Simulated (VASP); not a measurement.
# Ru (P6_3/mmc) in VASP: relaxation of cell and atoms with LDA

Aim: the relaxation of cell and atoms of Ru with LDA.

All numbers are computed with VASP 6.6.1; they aren't measurements. Logs are shortened: lines on timing, memory, paths and dates and some standing lists are left out, and cuts for length are marked.

## Step 1: The cell of the first run

The structure is hexagonal, space group P6_3/mmc (No. 194). Conventional cell: a = 2.706 Å, b = 2.706 Å, c = 4.282 Å, α = 90.00°, β = 90.00°, γ = 120.00°. Ru (site symmetry -6m2) has 12 Ru at 2.65 to 2.71 Å within 3.5 Å.

## Step 2: Relaxation of cell and atoms, LDA, target pressure 1 GPa, at which the enthalpy is minimised

Contents of INCAR:

```
SYSTEM = Ru
ALGO = Normal
EDIFF = 1E-7
EDIFFG = -0.03
ENCUT = 500
GGA_COMPAT = .FALSE.
IBRION = 2
ISIF = 3
ISMEAR = -1
LASPH = .TRUE.
LCHARG = .FALSE.
LREAL = .FALSE.
LWAVE = .FALSE.
NELM = 120
NELMIN = 4
NSW = 80
PREC = Accurate
PSTRESS = 10.0
SIGMA = 0.1
```

Contents of KPOINTS:

```
k-points
0
G
  11 11 6
  0 0 0
```

Contents of POSCAR:

```
Ru
1.0
    2.7058000000      0.0000000000      0.0000000000
   -1.3529000000      2.3432915376      0.0000000000
    0.0000000000      0.0000000000      4.2819000000
Ru
2
Direct
    0.3333333333      0.6666666667      0.2500000000
    0.6666666667      0.3333333333      0.7500000000
```

Potentials or basis: VASP PAW LDA potentials, release 64 (Ru_pv).

On the command line:

```sh
$ cat potpaw_LDA.64/Ru_pv/POTCAR > POTCAR
$ mpirun -np 1 vasp_std > vasp.out
```

OUTCAR:

```text
SYSTEM = Ru
   EDIFF = 1E-7
   EDIFFG = -0.03
   ENCUT = 500
   IBRION = 2
   ISIF = 3
   ISMEAR = -1
   LASPH = .TRUE.
   LREAL = .FALSE.
   NELM = 120
   NELMIN = 4
   NSW = 80
   PREC = Accurate
   PSTRESS = 10.0

 ion  position               nearest neighbor table
   1  0.333  0.667  0.250-   2 2.65   2 2.65   2 2.65   2 2.65   2 2.65   2 2.65
   2  0.667  0.333  0.750-   1 2.65   1 2.65   1 2.65   1 2.65   1 2.65   1 2.65

  LATTYP: Found a hexagonal cell.
 ALAT       =     2.7058000000
 C/A-ratio  =     1.5824894671

  Lattice vectors:

 A1 = (   2.7058000000,   0.0000000000,   0.0000000000)
 A2 = (  -1.3529000000,   2.3432915376,   0.0000000000)
 A3 = (   0.0000000000,   0.0000000000,   4.2819000000)

Analysis of symmetry for initial positions (statically):
=====================================================================
 Subroutine PRICEL returns:
 Original cell was already a primitive cell.

 Routine SETGRP: Setting up the symmetry group for a
 hexagonal supercell.

 Subroutine GETGRP returns: Found 24 space group operations
 (whereof 12 operations were pure point group operations)
 out of a pool of 24 trial point group operations.

The static configuration has the point symmetry D_3d.
 The point group associated with its full space group is D_6h.

Analysis of symmetry for dynamics (positions and initial velocities):
=====================================================================
 Subroutine PRICEL returns:
 Original cell was already a primitive cell.

 Routine SETGRP: Setting up the symmetry group for a
 hexagonal supercell.

 Subroutine GETGRP returns: Found 24 space group operations
 (whereof 12 operations were pure point group operations)
 out of a pool of 24 trial point group operations.

The dynamic configuration has the point symmetry D_3d.
 The point group associated with its full space group is D_6h.

 Subroutine INISYM returns: Found 24 space group operations
 (whereof 12 operations are pure point group operations),
 and found     1 'primitive' translations

----------------------------------------------------------------------------------------

                                     Primitive cell

  volume of cell :      27.1493

  direct lattice vectors                    reciprocal lattice vectors
     2.705800000  0.000000000  0.000000000     0.369576465  0.213375072  0.000000000
    -1.352900000  2.343291538  0.000000000     0.000000000  0.426750144  0.000000000
     0.000000000  0.000000000  4.281900000     0.000000000  0.000000000  0.233541185

  length of vectors
     2.705800000  2.705800000  4.281900000     0.426750144  0.426750144  0.233541185

  position of ions in fractional coordinates (direct lattice)
     0.333333333  0.666666667  0.250000000
     0.666666667  0.333333333  0.750000000

  ion indices of the primitive-cell ions
   primitive index   ion index
                 1           1
                 2           2

----------------------------------------------------------------------------------------

 KPOINTS: k-points

Automatic generation of k-mesh.
 Grid dimensions read from file:
 generate k-points for:   11   11    6

 Generating k-lattice:

  Cartesian coordinates                     Fractional coordinates (reciprocal lattice)
     0.033597860  0.019397734  0.000000000     0.090909091  0.000000000  0.000000000
     0.000000000  0.038795468  0.000000000     0.000000000  0.090909091  0.000000000
     0.000000000  0.000000000  0.038923531     0.000000000  0.000000000  0.166666667

  Length of vectors
     0.038795468  0.038795468  0.038923531

  Shift w.r.t. Gamma in fractional coordinates (k-lattice)
     0.000000000  0.000000000  0.000000000

 Subroutine IBZKPT returns following result:
 ===========================================

 Found     64 irreducible k-points:

 Following reciprocal coordinates:
            Coordinates               Weight
  0.000000  0.000000  0.000000      1.000000
  0.090909  0.000000  0.000000      6.000000
  0.181818  0.000000  0.000000      6.000000
  0.272727  0.000000  0.000000      6.000000
  0.363636  0.000000  0.000000      6.000000
  0.454545  0.000000  0.000000      6.000000
[... 16 lines left out ...]
  0.090909  0.090909  0.166667     12.000000
  0.181818  0.090909  0.166667     24.000000
 [... further k-points ...]
   k-points           NKPTS =     64   k-points in BZ     NKDIM =     64   number of bands    NBANDS=     18
   number of dos      NEDOS =    301   number of ions     NIONS =      2
   total plane-waves  NPLWV =  12800
   dimension x,y,z NGX =    20 NGY =   20 NGZ =   32
   dimension x,y,z NGXF=    40 NGYF=   40 NGZF=   64
   ions per type =               2
   NGX,Y,Z   is equivalent  to a cutoff of  12.29, 12.29, 12.42 a.u.
   NGXF,Y,Z  is equivalent  to a cutoff of  24.58, 24.58, 24.85 a.u.
 SYSTEM =  Ru
   PREC   = accura    normal or accurate (medium, high low for compatibility)
   ISTART =      0    job   : 0-new  1-cont  2-samecut
   ICHARG =      2    charge: 1-file 2-atom 10-const
   ISPIN  =      1    spin polarized calculation?
   LNONCOLLINEAR =      F non collinear calculations
   LSORBIT =      F    spin-orbit coupling
   LASPH  =      T    aspherical Exc in radial PAW
   ENCUT  =  500.0 eV  36.75 Ry    6.06 a.u.   4.93  4.93  7.81*2*pi/ulx,y,z
   NELM   =    120;   NELMIN=  4; NELMDL= -5     # of ELM steps
   EDIFF  = 0.1E-06   stopping-criterion for ELM
   LREAL  =      F    real-space projection
   EDIFFG = -.3E-01   stopping-criterion for IOM
   NSW    =     80    number of steps for IOM
   IBRION =      2    ionic relax: 0-MD 1-quasi-New 2-CG
   NFREE  =      1    steps in history (QN), initial steepest desc. (CG)
   ISIF   =      3    stress and relaxation
   ISYM   =      2    0-nonsym 1-usesym 2-fastsym
   POTIM  = 0.5000    time-step for ionic-motion
   TEBEG  =    0.0;   TEEND  =   0.0 temperature during run
   PSTRESS=   10.0 pullay stress
   NELECT =      28.0000    total number of electrons
   NUPDOWN=      -1.0000    fix difference up-down
   EMIN   =  10.00;   EMAX   =-10.00  energy-range for DOS
   EFERMI =   0.00;   METHOD = LEGACY
   ISMEAR =    -1;   SIGMA  =   0.10  broadening in eV -4-tet -1-fermi 0-gaus
   EFERMI_NEDOS =   21; number of points for ismear=-14 and -15
   IALGO  =     38    algorithm
   IMIX   =      4    mixing-type and parameters
     AMIX     =   0.40;   BMIX     =  1.00
     AMIX_MAG =   1.60;   BMIX_MAG =  1.00
  volume/ion in A,a.u.               =      13.57        91.61
  Fermi-wavevector in a.u.,A,eV,Ry     =   1.654022  3.125649 37.222674  2.735789
  Thomas-Fermi vector in A             =   2.742361
   LORBIT       =      0    0 simple, 1 ext, 2 COOP (PROOUT), +10 PAW based schemes
   GGA     = CA    functional components
   LHFCALC =     F    Hartree Fock is set to
   AEXX    =    0.0000 exact exchange contribution
   IVDW    =     0    specifies the selected vdW correction
   LEPSILON=     F    determine dielectric tensor
   LRPA    =     F    only Hartree local field effects (RPA)
 conjugate gradient relaxation of ions
 non-spin polarized calculation
  energy-cutoff  :      500.00
  volume of cell :       27.15
 maximum number of plane-waves:       704
 NGX is ok and might be reduce to    20

--------------------------------------- Ionic step        1  -------------------------------------------

 number of electron      28.0000008 magnetization

 Free energy of the ion-electron system (eV)
  ---------------------------------------------------
  ext. energy  EPLUGINS =         0.00000000
  ---------------------------------------------------
  free energy    TOTEN  =       -21.37753402 eV

  energy without entropy =      -21.31737048  energy(sigma->0) =      -21.34745225

------------------------ aborting loop because EDIFF is reached ----------------------------------------

  FORCE on cell =-STRESS in cart. coord.  units (eV):
  Direction    XX          YY          ZZ          XY          YZ          ZX
  --------------------------------------------------------------------------------------
  -------------------------------------------------------------------------------------
  Total       -1.8455169     -1.8455169     -2.0009945      0.0000000      0.0000000      0.0000000
  in kB     -108.9105822   -108.9105822   -118.0858735      0.0000000      0.0000000      0.0000000
  external PRESSURE =    -121.9690126 kB  Pullay stress =      10.0000000 kB
[... 99 lines left out ...]
  enthalpy is  TOTEN    =       -21.2457838529 eV   P V=        0.1637706401

--------------------------------------- Ionic step        4  -------------------------------------------

 number of electron      27.9999992 magnetization

 Free energy of the ion-electron system (eV)
  ---------------------------------------------------
  ext. energy  EPLUGINS =         0.00000000
  ---------------------------------------------------
  free energy    TOTEN  =       -21.40940279 eV

  energy without entropy =      -21.35193559  energy(sigma->0) =      -21.38066919

 E-fermi :  13.3152     XC(G=0): -14.6014

 val. band max:       13.3134888648   @ k =   0.2727   0.1818   0.0000
 cond. band min:      13.3197569448   @ k =   0.3636   0.0909   0.3333
 fundamental gap:      0.0062680800
 Fermi energy:        13.3152356351

 k-point     1 :       0.0000    0.0000    0.0000
  band No.  band energies     occupation
      1     -30.2425      2.00000
      2     -29.1732      2.00000
      3     -29.1732      2.00000
      4     -28.9793      2.00000
      5     -28.9793      2.00000
      6     -28.9326      2.00000
[... 10 lines left out ...]
     17      14.6257      0.00000
     18      14.7123      0.00000
[... 466 lines left out ...]
      2     -29.5131      2.00000
      3     -29.4574      2.00000
      4     -29.2789      2.00000
      5     -29.0843      2.00000
      6     -29.0465      2.00000
[... 10 lines left out ...]
     17      14.9805      0.00000
     18      19.2627      0.00000

 [... further k-points ...]

------------------------ aborting loop because EDIFF is reached ----------------------------------------

  FORCE on cell =-STRESS in cart. coord.  units (eV):
  Direction    XX          YY          ZZ          XY          YZ          ZX
  --------------------------------------------------------------------------------------
  -------------------------------------------------------------------------------------
  Total        0.1294721      0.1294721      0.1805105     -0.0000000     -0.0000000     -0.0000000
  in kB        7.9176155      7.9176155     11.0387752     -0.0000000     -0.0000000     -0.0000000
  external PRESSURE =      -1.0419979 kB  Pullay stress =      10.0000000 kB
[... 17 lines left out ...]
  FREE ENERGIE OF THE ION-ELECTRON SYSTEM (eV)
  ---------------------------------------------------
  free  energy   TOTEN  =       -21.4094027857 eV

  energy  without entropy=      -21.3519355888  energy(sigma->0) =      -21.38066919

  enthalpy is  TOTEN    =       -21.2458787113 eV   P V=        0.1635240744

 reached required accuracy - stopping structural energy minimisation
```

Run time: 64 s. Hardware: 1 thread of Intel Xeon 8481C, shared host; peak memory 0.15 GiB.

Results:

- Free energy: -21.4094 eV
- Relaxed volume: 13.10 Å³/atom
- Relaxed cell: a = 2.675 Å, b = 2.675 Å, c = 4.229 Å, α = 90.00°, β = 90.00°, γ = 120.00°
- Space group after relaxing (to 0.1 Å): P6_3/mmc (No. 194)
- Energy change on relaxing (the run minimises the enthalpy): -15.9 meV/atom
- Ionic steps: 4
- Pressure after relaxing: 0.9 GPa
- Band gap on the k mesh: zero (bands 14 and 15 overlap by 3.26 eV)

The path:
```
step  energy change (eV)  largest force (eV/Å)  pressure (GPa)  volume (Å³)
   1              0.0000                0.0000          -11.20        27.15
   2              0.4535                0.0000           58.57        23.29
   3             -0.0320                0.0000            0.33        26.24
   4             -0.0319                0.0000            0.90        26.20
```

Final structure:
```
CELL_PARAMETERS angstrom
2.67467 0.00000 0.00000
-1.33734 2.31633 0.00000
0.00000 0.00000 4.22884
ATOMIC_POSITIONS crystal
Ru 0.33333 0.66667 0.25000
Ru 0.66667 0.33333 0.75000
```

Caveat: the cell is relaxed towards a set pressure, so the run minimises the enthalpy, not the energy.
